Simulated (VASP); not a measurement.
# La2O3 (P-3m1) in VASP: single point with LDA

Aim: the single point of La2O3 with LDA.

Program: VASP 6.6.1. These are calculated values, not measurements. Logs are shortened: lines on timing, memory, paths and dates and some standing lists are left out, and cuts for length are marked.

## 1. The cell of the first run

The structure is trigonal, space group P-3m1 (No. 164). The conventional cell has a = 3.931 Å, b = 3.931 Å, c = 6.112 Å, α = 90.00°, β = 90.00°, γ = 120.00°. Within 3.1 Å of La (site symmetry 3m) lie 7 O at 2.36 to 2.72 Å. Within 3.2 Å of O (site symmetry 3m) lie 4 La at 2.36 to 2.44 Å and 6 O at 2.89 to 3.14 Å. Within 3.6 Å of O (site symmetry -3m) lie 6 La at 2.72 Å and 6 O at 3.14 Å.

## 2. Single point, LDA

INCAR

```
SYSTEM = La2O3
PREC = Accurate ; ENCUT = 600
EDIFF = 1E-6 ; ISMEAR = 0
SIGMA = 0.01 ; LREAL = .FALSE.
LASPH = .TRUE. ; NELM = 200
ALGO = Normal ; ISIF = 2
LWAVE = .FALSE. ; LCHARG = .FALSE.
NBANDS = 28 ; GGA_COMPAT = .FALSE.
LMAXMIX = 6
```

KPOINTS

```
Automatic mesh
0
G
  6 6 4
  0 0 0
```

POSCAR

```
La2O3
1.0
    3.9307778800      0.0000000000      0.0000000000
   -1.9653889400      3.4041535000      0.0000000000
    0.0000000000      0.0000000000      6.1119535200
La O
2 3
Direct
    0.6666666667      0.3333333333      0.7537643200
    0.3333333333      0.6666666667      0.2462356800
    0.6666666667      0.3333333333      0.3541093500
    0.3333333333      0.6666666667      0.6458906500
    0.0000000000      0.0000000000      0.0000000000
```

Potentials or basis: VASP PAW LDA potentials, release 64 (La, O).

Launch:

```bash
cat potpaw_LDA.64/La/POTCAR potpaw_LDA.64/O/POTCAR > POTCAR
mpirun -np 1 vasp_std > vasp.out
```

OUTCAR:

```text
SYSTEM = La2O3
   PREC = Accurate
   ENCUT = 600
   EDIFF = 1E-6
   ISMEAR = 0
   LREAL = .FALSE.
   LASPH = .TRUE.
   NELM = 200
   ISIF = 2

 ion  position               nearest neighbor table
   1  0.667  0.333  0.754-   4 2.36   4 2.36   4 2.36   3 2.44   5 2.72   5 2.72   5 2.72
   2  0.333  0.667  0.246-   3 2.36   3 2.36   3 2.36   4 2.44   5 2.72   5 2.72   5 2.72
   3  0.667  0.333  0.354-   2 2.36   2 2.36   2 2.36   1 2.44
   4  0.333  0.667  0.646-   1 2.36   1 2.36   1 2.36   2 2.44
   5  0.000  0.000  0.000-   2 2.72   1 2.72   2 2.72   1 2.72   1 2.72   2 2.72

  LATTYP: Found a hexagonal cell.
 ALAT       =     3.9307778800
 C/A-ratio  =     1.5548966913

  Lattice vectors:

 A1 = (   3.9307778800,   0.0000000000,   0.0000000000)
 A2 = (  -1.9653889400,   3.4041535000,   0.0000000000)
 A3 = (   0.0000000000,   0.0000000000,   6.1119535200)

Analysis of symmetry for initial positions (statically):
=====================================================================
 Subroutine PRICEL returns:
 Original cell was already a primitive cell.

 Routine SETGRP: Setting up the symmetry group for a
 hexagonal supercell.

 Subroutine GETGRP returns: Found 12 space group operations
 (whereof 12 operations were pure point group operations)
 out of a pool of 24 trial point group operations.

The static configuration has the point symmetry D_3d.

Analysis of symmetry for dynamics (positions and initial velocities):
=====================================================================
 Subroutine PRICEL returns:
 Original cell was already a primitive cell.

 Routine SETGRP: Setting up the symmetry group for a
 hexagonal supercell.

 Subroutine GETGRP returns: Found 12 space group operations
 (whereof 12 operations were pure point group operations)
 out of a pool of 24 trial point group operations.

The dynamic configuration has the point symmetry D_3d.

 Subroutine INISYM returns: Found 12 space group operations
 (whereof 12 operations are pure point group operations),
 and found     1 'primitive' translations

----------------------------------------------------------------------------------------

                                     Primitive cell

  volume of cell :      81.7839

  direct lattice vectors                    reciprocal lattice vectors
     3.930777880  0.000000000  0.000000000     0.254402571  0.146879393  0.000000000
    -1.965388940  3.404153500  0.000000000     0.000000000  0.293758786  0.000000000
     0.000000000  0.000000000  6.111953520     0.000000000  0.000000000  0.163613810

  length of vectors
     3.930777880  3.930777879  6.111953520     0.293758786  0.293758786  0.163613810

  position of ions in fractional coordinates (direct lattice)
     0.666666667  0.333333333  0.753764320
     0.333333333  0.666666667  0.246235680
     0.666666667  0.333333333  0.354109350
     0.333333333  0.666666667  0.645890650
     0.000000000  0.000000000  0.000000000

  ion indices of the primitive-cell ions
   primitive index   ion index
                 1           1
                 2           2
                 3           3
                 4           4
                 5           5

----------------------------------------------------------------------------------------

 KPOINTS: Automatic mesh

Automatic generation of k-mesh.
 Grid dimensions read from file:
 generate k-points for:    6    6    4

 Generating k-lattice:

  Cartesian coordinates                     Fractional coordinates (reciprocal lattice)
     0.042400429  0.024479899  0.000000000     0.166666667  0.000000000  0.000000000
     0.000000000  0.048959798  0.000000000     0.000000000  0.166666667  0.000000000
     0.000000000  0.000000000  0.040903452     0.000000000  0.000000000  0.250000000

  Length of vectors
     0.048959798  0.048959798  0.040903452

  Shift w.r.t. Gamma in fractional coordinates (k-lattice)
     0.000000000  0.000000000  0.000000000

 Subroutine IBZKPT returns following result:
 ===========================================

 Found     24 irreducible k-points:

 Following reciprocal coordinates:
            Coordinates               Weight
  0.000000  0.000000  0.000000      1.000000
  0.166667 -0.000000  0.000000      6.000000
  0.333333  0.000000  0.000000      6.000000
  0.500000  0.000000  0.000000      3.000000
  0.166667  0.166667  0.000000      6.000000
  0.333333  0.166667  0.000000     12.000000
[... 16 lines left out ...]
  0.333333  0.166667  0.500000     12.000000
  0.333333  0.333333  0.500000      2.000000
   k-points           NKPTS =     24   k-points in BZ     NKDIM =     24   number of bands    NBANDS=     28
   number of dos      NEDOS =    301   number of ions     NIONS =      5
   total plane-waves  NPLWV =  51200
   dimension x,y,z NGX =    32 NGY =   32 NGZ =   50
   dimension x,y,z NGXF=    64 NGYF=   64 NGZF=  100
   ions per type =               2   3
   NGX,Y,Z   is equivalent  to a cutoff of  13.53, 13.53, 13.60 a.u.
   NGXF,Y,Z  is equivalent  to a cutoff of  27.07, 27.07, 27.20 a.u.
 SYSTEM =  La2O3
   PREC   = accura    normal or accurate (medium, high low for compatibility)
   ISTART =      0    job   : 0-new  1-cont  2-samecut
   ICHARG =      2    charge: 1-file 2-atom 10-const
   ISPIN  =      1    spin polarized calculation?
   LNONCOLLINEAR =      F non collinear calculations
   LSORBIT =      F    spin-orbit coupling
   LASPH  =      T    aspherical Exc in radial PAW
   ENCUT  =  600.0 eV  44.10 Ry    6.64 a.u.   7.85  7.85 12.21*2*pi/ulx,y,z
   NELM   =    200;   NELMIN=  2; NELMDL= -5     # of ELM steps
   EDIFF  = 0.1E-05   stopping-criterion for ELM
   LREAL  =      F    real-space projection
   EDIFFG = 0.1E-04   stopping-criterion for IOM
   NSW    =      0    number of steps for IOM
   IBRION =     -1    ionic relax: 0-MD 1-quasi-New 2-CG
   NFREE  =      0    steps in history (QN), initial steepest desc. (CG)
   ISIF   =      2    stress and relaxation
   ISYM   =      2    0-nonsym 1-usesym 2-fastsym
   POTIM  = 0.5000    time-step for ionic-motion
   TEBEG  =    0.0;   TEEND  =   0.0 temperature during run
   PSTRESS=    0.0 pullay stress
   NELECT =      40.0000    total number of electrons
   NUPDOWN=      -1.0000    fix difference up-down
   EMIN   =  10.00;   EMAX   =-10.00  energy-range for DOS
   EFERMI =   0.00;   METHOD = LEGACY
   ISMEAR =     0;   SIGMA  =   0.01  broadening in eV -4-tet -1-fermi 0-gaus
   EFERMI_NEDOS =   21; number of points for ismear=-14 and -15
   IALGO  =     38    algorithm
   IMIX   =      4    mixing-type and parameters
     AMIX     =   0.40;   BMIX     =  1.00
     AMIX_MAG =   1.60;   BMIX_MAG =  1.00
  volume/ion in A,a.u.               =      16.36       110.38
  Fermi-wavevector in a.u.,A,eV,Ry     =   1.289849  2.437462 22.636161  1.663711
  Thomas-Fermi vector in A             =   2.421717
   LORBIT       =      0    0 simple, 1 ext, 2 COOP (PROOUT), +10 PAW based schemes
   GGA     = CA    functional components
   LHFCALC =     F    Hartree Fock is set to
   AEXX    =    0.0000 exact exchange contribution
   IVDW    =     0    specifies the selected vdW correction
   LEPSILON=     F    determine dielectric tensor
   LRPA    =     F    only Hartree local field effects (RPA)
 non-spin polarized calculation
 Gauss-broadening in eV      SIGMA  =   0.01
  energy-cutoff  :      600.00
  volume of cell :       81.78
 maximum number of plane-waves:      2743
   NGX = 15   NGY = 15   NGZ = 25

 number of electron      40.0000000 magnetization

 Free energy of the ion-electron system (eV)
  ---------------------------------------------------
  ext. energy  EPLUGINS =         0.00000000
  ---------------------------------------------------
  free energy    TOTEN  =       -45.82679959 eV

  energy without entropy =      -45.82679959  energy(sigma->0) =      -45.82679959

 E-fermi :   5.7271     XC(G=0): -10.9341

 val. band max:        5.6552169824   @ k =   0.5000   0.0000   0.5000
 cond. band min:       9.3799666159   @ k =   0.3333   0.3333   0.0000
 fundamental gap:      3.7247496335
 Fermi energy:         5.7271163584

 k-point     1 :       0.0000    0.0000    0.0000
  band No.  band energies     occupation
      1     -23.9616      2.00000
      2     -23.7099      2.00000
      3     -11.0387      2.00000
      4      -9.6827      2.00000
      5      -9.2711      2.00000
      6      -7.4707      2.00000
[... 20 lines left out ...]
     27      10.9087      0.00000
     28      11.1487      0.00000

 k-point     2 :       0.1667   -0.0000    0.0000
  band No.  band energies     occupation
      1     -23.9142      2.00000
      2     -23.6911      2.00000
      3     -11.0385      2.00000
      4     -10.1896      2.00000
      5      -9.6150      2.00000
      6      -7.5791      2.00000
[... 20 lines left out ...]
     27      11.0334      0.00000
     28      11.1004      0.00000

 k-point     3 :       0.3333    0.0000    0.0000
  band No.  band energies     occupation
      1     -23.8082      2.00000
      2     -23.6620      2.00000
      3     -11.2210      2.00000
      4     -10.9589      2.00000
      5      -9.6632      2.00000
      6      -7.7676      2.00000
[... 20 lines left out ...]
     27      10.9705      0.00000
     28      10.9803      0.00000

 k-point     4 :       0.5000    0.0000    0.0000
  band No.  band energies     occupation
      1     -23.7412      2.00000
      2     -23.6600      2.00000
      3     -11.3339      2.00000
      4     -11.3226      2.00000
      5      -9.4247      2.00000
      6      -8.1074      2.00000
[... 578 lines left out ...]
     27      10.9269      0.00000
     28      11.0678      0.00000

 k-point    23 :       0.3333    0.1667    0.5000
  band No.  band energies     occupation
      1     -23.7062      2.00000
      2     -23.6946      2.00000
      3     -11.4667      2.00000
      4     -11.2587      2.00000
      5      -9.5509      2.00000
      6      -7.8789      2.00000
[... 20 lines left out ...]
     27      10.9307      0.00000
     28      10.9452      0.00000

 k-point    24 :       0.3333    0.3333    0.5000
  band No.  band energies     occupation
      1     -23.6827      2.00000
      2     -23.6827      2.00000
      3     -11.4093      2.00000
      4     -11.4093      2.00000
      5      -9.8341      2.00000
      6      -8.0895      2.00000
[... 20 lines left out ...]
     27      10.9113      0.00000
     28      10.9423      0.00000

------------------------ aborting loop because EDIFF is reached ----------------------------------------

  FORCE on cell =-STRESS in cart. coord.  units (eV):
  Direction    XX          YY          ZZ          XY          YZ          ZX
  --------------------------------------------------------------------------------------
  -------------------------------------------------------------------------------------
  Total       -3.4143599     -3.4143599     -3.1214397      0.0000000      0.0000000     -0.0000000
  in kB      -66.8886137    -66.8886137    -61.1501965      0.0000000      0.0000000     -0.0000000
  external PRESSURE =     -64.9758080 kB  Pullay stress =       0.0000000 kB

 VOLUME and BASIS-vectors are now :
 -----------------------------------------------------------------------------
  energy-cutoff  :      600.00
  volume of cell :       81.78
      direct lattice vectors                 reciprocal lattice vectors
     3.930777880  0.000000000  0.000000000     0.254402571  0.146879393  0.000000000
    -1.965388940  3.404153500  0.000000000     0.000000000  0.293758786  0.000000000
     0.000000000  0.000000000  6.111953520     0.000000000  0.000000000  0.163613810

 POSITION                                       TOTAL-FORCE (eV/Angst)
 -----------------------------------------------------------------------------------
      1.96539      1.13472      4.60697         0.000000      0.000000     -0.160687
     -0.00000      2.26944      1.50498        -0.000000     -0.000000      0.160687
      1.96539      1.13472      2.16430        -0.000000     -0.000000      0.014848
     -0.00000      2.26944      3.94765        -0.000000      0.000000     -0.014848
      0.00000      0.00000      0.00000        -0.000000      0.000000     -0.000000
 -----------------------------------------------------------------------------------
    total drift:                                0.000000      0.000000     -0.000000

  FREE ENERGIE OF THE ION-ELECTRON SYSTEM (eV)
  ---------------------------------------------------
  free  energy   TOTEN  =       -45.8267995931 eV

  energy  without entropy=      -45.8267995931  energy(sigma->0) =      -45.82679959
```

It took 85 s on 1 thread of Intel Xeon 8481C, shared host; peak memory 0.23 GiB.

What came out:

```yaml
Free_energy: -45.8268 eV
Pressure: -6.5 GPa
Largest_force: 0.161 eV/Å
Band_gap_on_the_k_mesh: 3.72 eV (least direct gap 3.82 eV)
```

Forces on the atoms (eV/Å):
```
La   0.000  0.000 -0.161
La   0.000  0.000  0.161
O    0.000  0.000  0.015
O    0.000  0.000 -0.015
O    0.000  0.000  0.000
```

Levels at points of the mesh, in eV from the valence-band top:
| k point | band 16 | band 17 | band 18 | band 19 | band 20 | band 21 | band 22 | band 23 | band 24 | band 25 |
| --- | --- | --- | --- | --- | --- | --- | --- | --- | --- | --- |
| (0.00, 0.00, 0.00) | -2.08 | -1.70 | -0.39 | -0.39 | -0.12 | 4.13 | 4.50 | 4.50 | 5.04 | 5.24 |
| (0.50, 0.00, 0.00) | -0.76 | -0.73 | -0.64 | -0.42 | -0.30 | 3.74 | 4.57 | 5.04 | 5.09 | 5.14 |
| (0.00, 0.00, 0.50) | -1.90 | -1.02 | -0.82 | -0.29 | -0.29 | 4.54 | 4.62 | 4.62 | 4.84 | 5.26 |
| (0.50, 0.00, 0.50) | -0.99 | -0.96 | -0.73 | -0.36 | 0.00 | 4.29 | 4.48 | 4.92 | 5.07 | 5.15 |

Caveat: the cell stands under tension; spin-orbit coupling is left out, which moves the levels of the heavy elements.
